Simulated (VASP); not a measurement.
# C in VASP: single point with PBEsol+D4

Aim: the single point of C with PBEsol+D4.

All numbers are computed with VASP 6.6.1; they aren't measurements. Logs are shortened: lines on timing, memory, paths and dates and some standing lists are left out, and cuts for length are marked.

**1. The cell of the first run**

The cell holds a slab with vacuum, 8 atoms: a = 4.914 Å, b = 4.914 Å, c = 29.585 Å, α = 90.00°, β = 90.00°, γ = 120.00°.

**2. Single point, PBEsol+D4**

Contents of INCAR:

```
PREC = Accurate ; ENCUT = 520
EDIFF = 1E-6 ; ISMEAR = 0
SIGMA = 0.04 ; LREAL = False
LASPH = True ; NELM = 120
ALGO = Normal ; ISIF = 2
LWAVE = False ; LCHARG = True
LDIPOL = True ; IDIPOL = 3
DIPOL = 0.5 0.5 0.648 ; GGA = PS
IVDW = 13 ; LELF = True
LVHAR = True ; LVACPOTAV = True
NBANDS = 26 ; GGA_COMPAT = False
NELMDL = -8
```

Contents of KPOINTS:

```
Automatic mesh
0
Gamma
  9 9 1
```

Contents of POSCAR:

```
C
1.0
    4.9137360719      0.0000000000      0.0000000000
   -2.4568680360      4.2554202657      0.0000000000
    0.0000000000      0.0000000000     29.5850862074
C
8
Direct
    0.8332712897     -0.0001217017      0.6478666169
    0.8332736753      0.5000620436      0.6478666169
    0.3333333333      0.0000000000      0.6476706114
    0.3334550350      0.5000596581      0.6478666169
   -0.0001217017      0.8332712897      0.6478666169
    0.0000000000      0.3333333333      0.6476706114
    0.5000620436      0.8332736753      0.6478666169
    0.5000596581      0.3334550350      0.6478666169
```

Potentials or basis: VASP PAW PBE potentials, release 64 (C).

Started as:

```
> cat potpaw_PBE.64/C/POTCAR > POTCAR
> mpirun -np 1 vasp_std > vasp.out
```

OUTCAR:

```text
PREC = Accurate
   ENCUT = 520
   EDIFF = 1E-6
   ISMEAR = 0
   LREAL = False
   LASPH = True
   NELM = 120
   ISIF = 2
   GGA = PS
   IVDW = 13
   NELMDL = -8

 ion  position               nearest neighbor table
   1  0.833  1.000  0.648-   7 1.42   5 1.42   6 1.42
   2  0.833  0.500  0.648-   5 1.42   8 1.42   6 1.42
   3  0.333  0.000  0.648-   8 1.42   5 1.42   7 1.42
   4  0.333  0.500  0.648-   8 1.42   7 1.42   6 1.42
   5  1.000  0.833  0.648-   2 1.42   1 1.42   3 1.42
   6  0.000  0.333  0.648-   1 1.42   4 1.42   2 1.42
   7  0.500  0.833  0.648-   1 1.42   4 1.42   3 1.42
   8  0.500  0.333  0.648-   4 1.42   2 1.42   3 1.42

  LATTYP: Found a hexagonal cell.
 ALAT       =     4.9137360719
 C/A-ratio  =     6.0208944425

  Lattice vectors:

 A1 = (   4.9137360719,   0.0000000000,   0.0000000000)
 A2 = (  -2.4568680360,   4.2554202657,   0.0000000000)
 A3 = (   0.0000000000,   0.0000000000,  29.5850862074)

Analysis of symmetry for initial positions (statically):
=====================================================================
 Subroutine PRICEL returns:
 Original cell was already a primitive cell.

 Routine SETGRP: Setting up the symmetry group for a
 hexagonal supercell.

 Subroutine GETGRP returns: Found 12 space group operations
 (whereof  2 operations were pure point group operations)
 out of a pool of 24 trial point group operations.

The static configuration has the point symmetry C_1h.
 The point group associated with its full space group is C_6v.

Analysis of symmetry for dynamics (positions and initial velocities):
=====================================================================
 Subroutine PRICEL returns:
 Original cell was already a primitive cell.

 Routine SETGRP: Setting up the symmetry group for a
 hexagonal supercell.

 Subroutine GETGRP returns: Found 12 space group operations
 (whereof  2 operations were pure point group operations)
 out of a pool of 24 trial point group operations.

The dynamic configuration has the point symmetry C_1h.
 The point group associated with its full space group is C_6v.

 Subroutine INISYM returns: Found 12 space group operations
 (whereof  2 operations are pure point group operations),
 and found     1 'primitive' translations

----------------------------------------------------------------------------------------

                                     Primitive cell

  volume of cell :     618.6245

  direct lattice vectors                    reciprocal lattice vectors
     4.913736072  0.000000000  0.000000000     0.203511134  0.117497208  0.000000000
[... 102 lines left out ...]
   IALGO  =     38    algorithm
   IMIX   =      4    mixing-type and parameters
     AMIX     =   0.40;   BMIX     =  1.00
     AMIX_MAG =   1.60;   BMIX_MAG =  1.00
  volume/ion in A,a.u.               =      77.33       521.84
  Fermi-wavevector in a.u.,A,eV,Ry     =   0.609980  1.152696  5.062400  0.372076
  Thomas-Fermi vector in A             =   1.665374
   LORBIT       =      0    0 simple, 1 ext, 2 COOP (PROOUT), +10 PAW based schemes
   GGA     = PS    functional components
   LHFCALC =     F    Hartree Fock is set to
   AEXX    =    0.0000 exact exchange contribution
   IVDW    =    13    specifies the selected vdW correction
   LEPSILON=     F    determine dielectric tensor
   LRPA    =     F    only Hartree local field effects (RPA)
 non-spin polarized calculation
 Gauss-broadening in eV      SIGMA  =   0.04
  energy-cutoff  :      520.00
  volume of cell :      618.62
 maximum number of plane-waves:     16701
 NGX is ok and might be reduce to    40

 dipolmoment           0.000000      0.000000      0.000001 electrons x Angstroem

 number of electron      32.0000000 magnetization

 dipolmoment           0.000000      0.000000     -0.000000 electrons x Angstroem

 Free energy of the ion-electron system (eV)
  ---------------------------------------------------
  ext. energy  EPLUGINS =         0.00000000
  ---------------------------------------------------
  free energy    TOTEN  =       -77.12740709 eV

  energy without entropy =      -77.12629264  energy(sigma->0) =      -77.12684986

 E-fermi :  -3.2758     XC(G=0):  -1.4805

 val. band max:       -3.2758481109   @ k =   0.3333   0.3333   0.0000
 cond. band min:      -3.2758244512   @ k =   0.3333   0.3333   0.0000
 fundamental gap:      0.0000236597
 Fermi energy:        -3.2758362810

 k-point     1 :       0.0000    0.0000    0.0000
  band No.  band energies     occupation
      1     -22.8492      2.00000
      2     -17.5264      2.00000
      3     -17.5264      2.00000
      4     -17.5148      2.00000
      5     -16.5899      2.00000
      6     -16.5828      2.00000
[... 337 lines left out ...]
     25       3.5815      0.00000
     26       3.5816      0.00000

------------------------ aborting loop because EDIFF is reached ----------------------------------------

 vacuum level on the upper side and lower side of the slab       (xc-potential included)        -0.120        -0.122

  DFT-D4 for vdW energy calculation

  Edisp (eV):   -0.39083

  FORCE on cell =-STRESS in cart. coord.  units (eV):
  Direction    XX          YY          ZZ          XY          YZ          ZX
  --------------------------------------------------------------------------------------
  -------------------------------------------------------------------------------------
  Total       0.49235     0.49235    -0.04286    -0.00000    -0.00000     0.00000
  in kB       1.27515     1.27515    -0.11102    -0.00000    -0.00000     0.00000
  external pressure =        0.81 kB  Pullay stress =        0.00 kB

 VOLUME and BASIS-vectors are now :
 -----------------------------------------------------------------------------
  energy-cutoff  :      520.00
  volume of cell :      618.62
      direct lattice vectors                 reciprocal lattice vectors
     4.913736072  0.000000000  0.000000000     0.203511134  0.117497208  0.000000000
    -2.456868036  4.255420266  0.000000000     0.000000000  0.234994416  0.000000000
     0.000000000  0.000000000 29.585086207     0.000000000  0.000000000  0.033800814

 POSITION                                       TOTAL-FORCE (eV/Angst)
 -----------------------------------------------------------------------------------
      1.63791      4.25490     19.16719        -0.000000      0.042833     -0.025249
      2.86590      2.12797     19.16719         0.037094     -0.021417     -0.025249
      1.63791      0.00000     19.16139         0.000000     -0.000000      0.075747
      0.40993      2.12796     19.16719        -0.037094     -0.021417     -0.025249
      2.86590      3.54592     19.16719         0.037094      0.021417     -0.025249
     -0.81896      1.41847     19.16139         0.000000      0.000000      0.075747
      0.40993      3.54593     19.16719        -0.037094      0.021417     -0.025249
      1.63791      1.41899     19.16719         0.000000     -0.042833     -0.025249
 -----------------------------------------------------------------------------------
    total drift:                               -0.001856     -0.001121      0.000162

  FREE ENERGIE OF THE ION-ELECTRON SYSTEM (eV)
  ---------------------------------------------------
  free  energy   TOTEN  =       -77.5182365534 eV

  energy  without entropy=      -77.5171221050  energy(sigma->0) =      -77.51767933

 vacuum level on the upper side and lower side of the slab         1.023         1.023
```

Run time: 6 min. Hardware: 1 thread of Intel Xeon 8481C, shared host; peak memory 0.77 GiB.

Results:

- Free energy: -77.5182 eV
- Largest force: 0.076 eV/Å
- Band gap on the k mesh: zero (filled and empty bands touch)
- Dispersion energy per atom: -0.049 eV
- Work function of the upper face: 4.30 eV
- Work function of the lower face: 4.30 eV

Forces in eV/Å, atoms in the order of the input:
```
C    0.000  0.043 -0.025
C    0.037 -0.021 -0.025
C    0.000  0.000  0.076
C   -0.037 -0.021 -0.025
C    0.037  0.021 -0.025
C    0.000  0.000  0.076
C   -0.037  0.021 -0.025
C    0.000 -0.043 -0.025
```

Levels at points of the mesh, in eV from the Fermi level:
| k point | band 13 | band 14 | band 15 | band 16 | band 17 | band 18 | band 19 | band 20 |
| --- | --- | --- | --- | --- | --- | --- | --- | --- |
| (0.00, 0.00, 0.00) | -3.00 | -2.39 | -2.39 | -2.38 | 1.65 | 1.66 | 1.66 | 3.37 |

Caveat: the PAW data sets were made with another functional, which shifts forces and pressure a little.
